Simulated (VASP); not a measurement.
# Ni (C2/c) in VASP: single point with revPBE

Aim: the single point of Ni with revPBE.

Program: VASP 6.6.1. These are calculated values, not measurements. Logs are shortened: lines on timing, memory, paths and dates and some standing lists are left out, and cuts for length are marked.

### Step 1. The cell of the first run

The typed cell holds 2 atoms: a = 2.503 Å, b = 2.503 Å, c = 4.113 Å, α = 89.99°, β = 89.99°, γ = 120.00°.

This isn't the form of Ni at room conditions, which is fcc.

### Step 2. Single point, revPBE, collinear spin, ferromagnetic start

Input file INCAR:

```
PREC = Accurate ; ENCUT = 520
EDIFF = 1E-6 ; ISMEAR = -1
SIGMA = 0.05 ; LREAL = F
LASPH = T ; NELM = 150
ALGO = Normal ; ISIF = 2
LWAVE = F ; LCHARG = F
ISPIN = 2 ; MAGMOM = 0.8 0.8
LORBIT = 11 ; LMAXMIX = 4
GGA = RE ; NBANDS = 21
ISYM = 0 ; KPAR = 4
```

Input file KPOINTS:

```
regular mesh
0
Gamma
  15 15 10
```

Input file POSCAR:

```
Ni
1.0
   -1.3840129910      1.6811670870      1.2336292404
    1.6811670870     -1.3840129910      1.2336292404
    2.8668294151      2.8668294151     -0.6893909693
Ni
2
Direct
    0.0416460737      0.9583539263      1.0000000000
    0.7083539263      0.2916460737      0.5000000000
```

Potentials or basis: VASP PAW PBE potentials, release 64 (Ni).

The run is started by

```bash
> cat potpaw_PBE.64/Ni/POTCAR > POTCAR
> mpirun -np 4 vasp_std > vasp.out
```

OUTCAR:

```text
PREC = Accurate
   ENCUT = 520
   EDIFF = 1E-6
   ISMEAR = -1
   LREAL = F
   LASPH = T
   NELM = 150
   ISIF = 2
   ISPIN = 2
   LORBIT = 11
   GGA = RE
   ISYM = 0

 ion  position               nearest neighbor table
   1  0.042  0.958  0.000-   2 2.51   2 2.51   2 2.51   2 2.51   2 2.51   2 2.51
   2  0.708  0.292  0.500-   1 2.51   1 2.51   1 2.51   1 2.51   1 2.51   1 2.51

IMPORTANT INFORMATION: All symmetrisations will be switched off!
NOSYMM: (Re-)initialisation of all symmetry stuff for point group C_1.

----------------------------------------------------------------------------------------

                                     Primitive cell

  volume of cell :      22.3086

  direct lattice vectors                    reciprocal lattice vectors
    -1.384012991  1.681167087  1.233629240    -0.115761681  0.210483425  0.393899972
     1.681167087 -1.384012991  1.233629240     0.210483425 -0.115761681  0.393899972
     2.866829415  2.866829415 -0.689390969     0.169499629  0.169499629 -0.040828725

  length of vectors
     2.502729677  2.502729677  4.112503094     0.461368862  0.461368862  0.243160921

  position of ions in fractional coordinates (direct lattice)
     0.041646074  0.958353926  0.000000000
     0.708353926  0.291646074  0.500000000

  ion indices of the primitive-cell ions
   primitive index   ion index
                 1           1
                 2           2

----------------------------------------------------------------------------------------

 KPOINTS: regular mesh

Automatic generation of k-mesh.
 Grid dimensions read from file:
 generate k-points for:   15   15   10

 Generating k-lattice:

  Cartesian coordinates                     Fractional coordinates (reciprocal lattice)
    -0.007717445  0.014032228  0.026259998     0.066666667  0.000000000 -0.000000000
     0.014032228 -0.007717445  0.026259998     0.000000000  0.066666667 -0.000000000
     0.016949963  0.016949963 -0.004082873     0.000000000  0.000000000  0.100000000

  Length of vectors
     0.030757924  0.030757924  0.024316092

  Shift w.r.t. Gamma in fractional coordinates (k-lattice)
     0.000000000  0.000000000  0.000000000

 Subroutine IBZKPT returns following result:
 ===========================================

 Found   1126 irreducible k-points:

 Following reciprocal coordinates:
            Coordinates               Weight
  0.000000  0.000000  0.000000      1.000000
  0.066667 -0.000000  0.000000      2.000000
  0.000000 -0.066667  0.000000      2.000000
  0.133333 -0.000000 -0.000000      2.000000
  0.000000 -0.133333  0.000000      2.000000
  0.200000  0.000000 -0.000000      2.000000
[... 16 lines left out ...]
  0.333333  0.066667 -0.000000      2.000000
 -0.066667 -0.333333  0.000000      2.000000
 [... further k-points ...]
   k-points           NKPTS =   1126   k-points in BZ     NKDIM =   1126   number of bands    NBANDS=     21
   number of dos      NEDOS =    301   number of ions     NIONS =      2
   total plane-waves  NPLWV =  12800
   dimension x,y,z NGX =    20 NGY =   20 NGZ =   32
   dimension x,y,z NGXF=    40 NGYF=   40 NGZF=   64
   ions per type =               2
   NGX,Y,Z   is equivalent  to a cutoff of  13.29, 13.29, 12.94 a.u.
   NGXF,Y,Z  is equivalent  to a cutoff of  26.57, 26.57, 25.87 a.u.
 SYSTEM =  unknown system
   PREC   = accura    normal or accurate (medium, high low for compatibility)
   ISTART =      0    job   : 0-new  1-cont  2-samecut
   ICHARG =      2    charge: 1-file 2-atom 10-const
   ISPIN  =      2    spin polarized calculation?
   LNONCOLLINEAR =      F non collinear calculations
   LSORBIT =      F    spin-orbit coupling
   LASPH  =      T    aspherical Exc in radial PAW
   ENCUT  =  520.0 eV  38.22 Ry    6.18 a.u.   4.65  4.65  7.65*2*pi/ulx,y,z
   NELM   =    150;   NELMIN=  2; NELMDL= -5     # of ELM steps
   EDIFF  = 0.1E-05   stopping-criterion for ELM
   LREAL  =      F    real-space projection
   EDIFFG = 0.1E-04   stopping-criterion for IOM
   NSW    =      0    number of steps for IOM
   IBRION =     -1    ionic relax: 0-MD 1-quasi-New 2-CG
   NFREE  =      0    steps in history (QN), initial steepest desc. (CG)
   ISIF   =      2    stress and relaxation
   ISYM   =      0    0-nonsym 1-usesym 2-fastsym
   POTIM  = 0.5000    time-step for ionic-motion
   TEBEG  =    0.0;   TEEND  =   0.0 temperature during run
   PSTRESS=    0.0 pullay stress
   NELECT =      20.0000    total number of electrons
   NUPDOWN=      -1.0000    fix difference up-down
   EMIN   =  10.00;   EMAX   =-10.00  energy-range for DOS
   EFERMI =   0.00;   METHOD = LEGACY
   ISMEAR =    -1;   SIGMA  =   0.05  broadening in eV -4-tet -1-fermi 0-gaus
   EFERMI_NEDOS =   21; number of points for ismear=-14 and -15
   IALGO  =     38    algorithm
   IMIX   =      4    mixing-type and parameters
     AMIX     =   0.40;   BMIX     =  1.00
     AMIX_MAG =   1.60;   BMIX_MAG =  1.00
  volume/ion in A,a.u.               =      11.15        75.27
  Fermi-wavevector in a.u.,A,eV,Ry     =   1.578559  2.983044 33.903664  2.491849
  Thomas-Fermi vector in A             =   2.679072
   LORBIT       =     11    0 simple, 1 ext, 2 COOP (PROOUT), +10 PAW based schemes
   GGA     = RE    functional components
   LHFCALC =     F    Hartree Fock is set to
   AEXX    =    0.0000 exact exchange contribution
   IVDW    =     0    specifies the selected vdW correction
   LEPSILON=     F    determine dielectric tensor
   LRPA    =     F    only Hartree local field effects (RPA)
 spin polarized calculation
  energy-cutoff  :      520.00
  volume of cell :       22.31
 maximum number of plane-waves:       622
   NGX =  9   NGY =  9   NGZ = 15

 number of electron      20.0000011 magnetization       1.2964332

 Free energy of the ion-electron system (eV)
  ---------------------------------------------------
  ext. energy  EPLUGINS =         0.00000000
  ---------------------------------------------------
  free energy    TOTEN  =       -10.09354878 eV

  energy without entropy =      -10.05791871  energy(sigma->0) =      -10.07573374

 E-fermi :   9.1674     XC(G=0): -13.0175

 val. band max:        9.1671506691   @ k =   0.1333   0.0000   0.2000
 cond. band min:       9.1675117235   @ k =  -0.0000   0.1333  -0.2000
 fundamental gap:      0.0003610544
 Fermi energy:         9.1674410004

 spin component 1

 k-point     1 :       0.0000    0.0000    0.0000
  band No.  band energies     occupation
      1       0.3112      1.00000
      2       4.4455      1.00000
      3       6.7582      1.00000
      4       6.8610      1.00000
      5       6.8612      1.00000
      6       7.1131      1.00000
[... 13 lines left out ...]
     20      34.7499      0.00000
     21      39.2441      0.00000

 k-point     2 :       0.0667   -0.0000    0.0000
  band No.  band energies     occupation
      1       0.4636      1.00000
      2       4.5381      1.00000
      3       6.6689      1.00000
      4       6.9251      1.00000
      5       6.9333      1.00000
      6       7.0810      1.00000
[... 13 lines left out ...]
     20      37.2065      0.00000
     21      37.2126      0.00000

 k-point     3 :       0.0000   -0.0667    0.0000
  band No.  band energies     occupation
      1       0.4636      1.00000
      2       4.5381      1.00000
      3       6.6689      1.00000
      4       6.9251      1.00000
      5       6.9333      1.00000
      6       7.0810      1.00000
[... 13 lines left out ...]
     20      37.2065      0.00000
     21      37.2126      0.00000

 k-point     4 :       0.1333   -0.0000   -0.0000
  band No.  band energies     occupation
      1       0.9127      1.00000
      2       4.7888      1.00000
      3       6.5022      1.00000
      4       6.9302      1.00000
      5       6.9545      1.00000
      6       7.1097      1.00000
[... 13 lines left out ...]
     20      37.2885      0.00000
     21      38.1205      0.00000

 k-point     5 :       0.0000   -0.1333    0.0000
  band No.  band energies     occupation
      1       0.9127      1.00000
      2       4.7888      1.00000
      3       6.5022      1.00000
      4       6.9302      1.00000
      5       6.9545      1.00000
      6       7.1097      1.00000
[... 13 lines left out ...]
     20      37.2885      0.00000
     21      38.1205      0.00000
[... 382 lines left out ...]
     20      33.9410      0.00000
     21      37.7715      0.00000

 k-point    22 :      -0.0667   -0.2667    0.0000
  band No.  band energies     occupation
      1       3.1514      1.00000
      2       5.3349      1.00000
      3       5.7119      1.00000
      4       6.2010      1.00000
      5       6.8405      1.00000
      6       6.9269      1.00000
[... 13 lines left out ...]
     20      33.9410      0.00000
     21      37.7715      0.00000

 k-point    23 :       0.3333    0.0667   -0.0000
  band No.  band energies     occupation
      1       4.0739      1.00000
      2       5.2172      1.00000
      3       5.4501      1.00000
      4       6.3267      1.00000
      5       6.8377      1.00000
      6       6.9823      1.00000
[... 13 lines left out ...]
     20      33.0615      0.00000
     21      37.7246      0.00000

 k-point    24 :      -0.0667   -0.3333    0.0000
  band No.  band energies     occupation
      1       4.0739      1.00000
      2       5.2172      1.00000
      3       5.4501      1.00000
      4       6.3267      1.00000
      5       6.8377      1.00000
      6       6.9823      1.00000
[... 13 lines left out ...]
     20      33.0615      0.00000
     21      37.7246      0.00000

 [... further k-points ...]

 spin component 2

 k-point     1 :       0.0000    0.0000    0.0000
  band No.  band energies     occupation
      1       0.2580      1.00000
      2       4.8566      1.00000
      3       7.4948      1.00000
      4       7.5657      1.00000
      5       7.5658      1.00000
      6       7.8373      1.00000
[... 13 lines left out ...]
     20      34.8120      0.00000
     21      39.2861      0.00000

 k-point     2 :       0.0667   -0.0000    0.0000
  band No.  band energies     occupation
      1       0.4106      1.00000
      2       4.9560      1.00000
      3       7.3772      1.00000
      4       7.6328      1.00000
      5       7.6616      1.00000
      6       7.8012      1.00000
[... 13 lines left out ...]
     20      37.1108      0.00000
     21      37.2382      0.00000

 k-point     3 :       0.0000   -0.0667    0.0000
  band No.  band energies     occupation
      1       0.4106      1.00000
      2       4.9560      1.00000
      3       7.3772      1.00000
      4       7.6328      1.00000
      5       7.6616      1.00000
      6       7.8012      1.00000
[... 13 lines left out ...]
     20      37.1108      0.00000
     21      37.2382      0.00000

 k-point     4 :       0.1333   -0.0000   -0.0000
  band No.  band energies     occupation
      1       0.8609      1.00000
      2       5.2280      1.00000
      3       7.1833      1.00000
      4       7.3635      1.00000
      5       7.6663      1.00000
      6       7.8264      1.00000
[... 13 lines left out ...]
     20      37.3729      0.00000
     21      38.1900      0.00000

 k-point     5 :       0.0000   -0.1333    0.0000
  band No.  band energies     occupation
      1       0.8609      1.00000
      2       5.2280      1.00000
      3       7.1833      1.00000
      4       7.3635      1.00000
      5       7.6663      1.00000
      6       7.8264      1.00000
[... 13 lines left out ...]
     20      37.3729      0.00000
     21      38.1900      0.00000
[... 382 lines left out ...]
     20      34.0249      0.00000
     21      37.7117      0.00000

 k-point    22 :      -0.0667   -0.2667    0.0000
  band No.  band energies     occupation
      1       3.1465      1.00000
      2       5.8849      1.00000
      3       6.1770      1.00000
      4       6.7623      1.00000
      5       7.5162      1.00000
      6       7.5770      1.00000
[... 13 lines left out ...]
     20      34.0249      0.00000
     21      37.7117      0.00000

 k-point    23 :       0.3333    0.0667   -0.0000
  band No.  band energies     occupation
      1       4.1692      1.00000
      2       5.7752      1.00000
      3       5.9313      1.00000
      4       6.8018      1.00000
      5       7.4801      1.00000
      6       7.6695      1.00000
[... 13 lines left out ...]
     20      33.1439      0.00000
     21      37.6856      0.00000

 k-point    24 :      -0.0667   -0.3333    0.0000
  band No.  band energies     occupation
      1       4.1692      1.00000
      2       5.7752      1.00000
      3       5.9313      1.00000
      4       6.8018      1.00000
      5       7.4801      1.00000
      6       7.6695      1.00000
[... 13 lines left out ...]
     20      33.1439      0.00000
     21      37.6856      0.00000

 [... further k-points ...]
[... 5 lines left out ...]
  --------------------------------------------------------------------------------------
  -------------------------------------------------------------------------------------
  Total        0.0097549      0.0097555      0.0158864     -0.0073831      0.0000796      0.0000797
  in kB        0.7005832      0.7006264      1.1409465     -0.5302481      0.0057165      0.0057268
  external PRESSURE =       0.8473854 kB  Pullay stress =       0.0000000 kB

 VOLUME and BASIS-vectors are now :
 -----------------------------------------------------------------------------
  energy-cutoff  :      520.00
  volume of cell :       22.31
      direct lattice vectors                 reciprocal lattice vectors
    -1.384012991  1.681167087  1.233629240    -0.115761681  0.210483425  0.393899972
     1.681167087 -1.384012991  1.233629240     0.210483425 -0.115761681  0.393899972
     2.866829415  2.866829415 -0.689390969     0.169499629  0.169499629 -0.040828725

 POSITION                                       TOTAL-FORCE (eV/Angst)
 -----------------------------------------------------------------------------------
      1.55351     -1.25636      1.23363        -0.000264      0.000264     -0.000000
      0.94335      2.22063      0.88893         0.000264     -0.000264      0.000000
 -----------------------------------------------------------------------------------
    total drift:                                0.000000      0.000000      0.000000

  FREE ENERGIE OF THE ION-ELECTRON SYSTEM (eV)
  ---------------------------------------------------
  free  energy   TOTEN  =       -10.0935487767 eV

  energy  without entropy=      -10.0579187059  energy(sigma->0) =      -10.07573374

 total charge

# of ion       s       p       d       tot
------------------------------------------
    1        0.485   0.475   8.302   9.262
    2        0.485   0.475   8.302   9.262
--------------------------------------------------
tot          0.971   0.949  16.605  18.525

 magnetization (x)

# of ion       s       p       d       tot
------------------------------------------
    1       -0.005  -0.026   0.694   0.663
    2       -0.005  -0.026   0.694   0.663
--------------------------------------------------
tot         -0.010  -0.052   1.388   1.326
```

It took 3.8 min on 4 MPI ranks of Intel Xeon Platinum 8259CL at 2.50GHz (Skylake/Cascade Lake), shared host; peak memory 0.74 GiB.

What came out:

```yaml
Free_energy: -10.0935 eV
Pressure: 0.1 GPa
Net_moment: 1.30 μB per cell
Site_moments: Ni +0.66 μB
Valence_electrons_inside_the_program's_atomic_spheres: Ni 9.26
```

Stress tensor (GPa, compression positive):
```
 0.07 -0.05  0.00
-0.05  0.07  0.00
 0.00  0.00  0.11
```

Caveat: the PAW data sets were made with another functional, which shifts forces and pressure a little.
